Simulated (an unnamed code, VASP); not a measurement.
## Ge in VASP and in the unnamed code

```xyz
4
Lattice="3.9489 0.0000 0.0000 -1.9745 3.4199 0.0000 0.0000 0.0000 5.7494" Properties=species:S:1:pos:R:3 pbc="T T T"
Ge    0.0000    0.0000    0.4091
Ge    0.0000    0.0000    3.2838
Ge    0.0000    2.2799    4.7211
Ge    1.9745    1.1400    1.8464
```

Change from the starting cell: strain +0.040 along x and y, -0.080 along z, atoms carried along.

Alike in both runs: task single point; functional PBEsol; k mesh 12 × 12 × 8; occupations gaussian, width 0.15 eV; no spin polarisation.

```csv
,VASP,unnamed code
version,VASP 6.6.1,unnamed code
potentials or method,"VASP PAW PBE potentials, release 64 (Ge_d)","scalar-relativistic, plane waves, PAW"
plane-wave cutoff (eV),520,420
valence electrons in the cell,56,56
```

VASP gave:

| Item | Value |
| --- | --- |
| gap on the k mesh at the Fermi level (eV) | none |
| pressure (GPa) | 2.4 |
| traceless stress, the component that is largest in VASP (GPa) | 3.78 |

Problem. Estimate the unnamed code's values.

Solution. gap on the k mesh at the Fermi level (eV): none; pressure (GPa): 2.4; traceless stress, the component that is largest in VASP (GPa): 3.76.

VASP's potentials were made for PBE, not for PBEsol. A gap of «none» marks a metal or a gap that the smearing closes.

Run times:

- unnamed code: 4.8 s of wall time on 2 threads of an Intel Xeon Platinum 8488C (Sapphire Rapids), started by `dft run input.yaml --threads 2 --pin off --max-ram 5120MiB --backend cpu --events-out ev --progress --plain --runs-dir out`.

Each time is that of a single run on a host shared with other jobs, which can slow it. A run may also have computed things that aren't shown. The unnamed code was a development build.
